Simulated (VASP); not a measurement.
Runs of VASP 6.6.1 on Al. The structure is that of space group Fm-3m (No. 225), or close to it. The cells are those of the table. 

```tsv
level	cell	k mesh	grid for exact exchange (PRECFOCK)	share of exact exchange	screening parameter	gap on the mesh (eV)	pressure (GPa)
PBE+D4	a = 2.779, b = 2.829, c = 2.826 Å, angles 120.0, 90.0, 119.5°, 1 atom	11 × 12 × 12	-	-	-	none	0.0
PBE	a = 2.816, b = 2.865, c = 2.867 Å, angles 120.0, 90.0, 119.4°, 1 atom	11 × 12 × 12	-	-	-	none	0.0
HSE06	a = 2.864, b = 2.863, c = 2.863 Å, angles 120.8, 88.7, 120.7°, 1 atom	6 × 6 × 6	Normal	0.25	0.2079 1/Å	none	0.0
PBE+D3(BJ)	a = 2.778, b = 2.827, c = 2.823 Å, angles 120.0, 90.0, 119.5°, 1 atom	11 × 12 × 12	-	-	-	none	(a)
PBE+D3(BJ)	a = 2.781, b = 2.830, c = 2.828 Å, angles 120.0, 90.0, 119.5°, 1 atom	11 × 12 × 12	-	-	-	none	-0.4
```

Alike in all rows: task single point; potentials or basis VASP PAW PBE potentials, release 64 (Al); no spin polarisation; cutoff (eV) 520; smearing fermi-dirac 0.05 eV.

**Question.** Estimate the missing entries.

**Answer.** (a) -0.1.

Caveats: some runs use coarse meshes; the PAW data sets were made with another functional, which shifts forces and pressure a little (at least some runs); three body term missing (at least some runs).

A gap of «none» marks levels without a gap at the run's occupations.

Wall time of the runs: PBE+D4 single point, 23 s; PBE single point, 24 s; PBE+D3(BJ) single point (2 runs), 25 to 26 s each; HSE06 single point, 4.4 min. They ran on one MPI rank of Intel Xeon 6975P-C (Granite Rapids) or Intel Xeon Platinum 8259CL (Skylake/Cascade Lake). Launch command: `mpirun -np 1 vasp_std > vasp.out`. Each time covers all that its run computed. The hosts were shared with other jobs, which can slow a run.
